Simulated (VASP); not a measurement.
**LaSn7O15 (a cell with a defect): single point with PBE**

The system is LaSn7O15 (a cell with a defect).

```
Sn O La
1.0
     4.82746    4.82746    0.00000
    -4.82746    4.82746    0.00000
     0.00000    0.00000    6.47591
Sn O La
7 15 1
Direct
  0.10940 0.54045 0.24345
  0.46896 0.97281 0.24123
  0.99193 0.02686 0.00748
  0.50367 0.48804 0.98051
  0.94588 0.54228 0.80181
  0.51379 0.97721 0.75160
  0.00217 0.02838 0.50621
  0.02103 0.83155 0.25608
  0.45181 0.28009 0.20715
  0.02733 0.22316 0.25283
  0.42448 0.65647 0.25496
  0.29516 0.96516 0.97966
  0.80474 0.51613 0.07476
  0.20217 0.52088 0.94966
  0.68748 0.97231 0.01825
  0.97710 0.83728 0.75613
  0.51077 0.28207 0.75783
  0.94962 0.22361 0.76402
  0.58675 0.66952 0.73844
  0.30619 0.99331 0.51272
  0.97526 0.50494 0.50527
  0.68823 0.03203 0.48023
  0.62938 0.41396 0.45981
```

```json
{"Program": "VASP 6.6.1", "Task": "single point", "Functional": "PBE", "Potentials or basis": "VASP PAW PBE potentials, release 64 (Sn_d, O, La)", "Cutoff": "520 eV", "k mesh": "1 × 1 × 1", "Occupations": "fermi-dirac, width 0.01 eV", "Spin": "collinear spin", "Starting moments": "[0.02, 0.02, 0.03, 0.01, 0.03, 0.02, 0.03, 0.01, 0.0, 0.02, 0.02, 0.01, 0.04, 0.02, 0.02, 0.02, 0.02, 0.03, 0.04, 0.01, 0.1, 0.02, 0.01] μB", "Fixed moment": "1 μB"}
```

* Pressure: 6.5 GPa
* Largest force: 0.461 eV/Å
* Net moment: 1.00 μB per cell
* Site moments: Sn +0.11, +0.06, +0.04, +0.09, +0.05, +0.08 (each value once); O +0.01, +0.02, +0.04, +0.03 (each value once); La +0.01 μB
* Valence electrons inside the program's atomic spheres: Sn 12.23, 12.21, 12.25, 12.30, 12.40, 12.20 (each value once); O 5.05, 5.06, 5.01, 4.99, 5.08, 5.04, 5.07, 5.09, 5.02 (each value once); La 8.67

Forces on the atoms (eV/Å):
```
Sn   0.087  0.067  0.028
Sn   0.017  0.008  0.020
Sn   0.012  0.058  0.005
Sn  -0.003 -0.010  0.002
Sn  -0.071 -0.002  0.043
Sn   0.002  0.028 -0.016
Sn   0.006  0.007  0.019
O    0.017  0.018 -0.005
O   -0.012 -0.020  0.024
O    0.028  0.076  0.010
O   -0.001 -0.034  0.042
O    0.000 -0.027 -0.014
O   -0.020 -0.048  0.084
O    0.029  0.007 -0.060
O    0.033  0.026  0.015
O    0.013 -0.003  0.004
O    0.033  0.018 -0.085
O    0.017  0.032 -0.006
O    0.054  0.006 -0.038
O    0.035 -0.012  0.019
O   -0.339 -0.303 -0.079
O    0.009  0.024 -0.016
La   0.053  0.083  0.004
```

Stress tensor (GPa, compression positive):
```
 2.82  0.50  0.60
 0.50  5.01  2.36
 0.60  2.36 11.62
```

Run time: 3.6 min on 1 thread of Intel Xeon 8481C, with other jobs on the host, peak memory 0.47 GiB.

Caveat: the k points lie up to 0.97 Å⁻¹ apart, too coarse for converged energies, forces and pressures; the total moment is fixed, so each spin has its own Fermi level and the state may be an excited one.
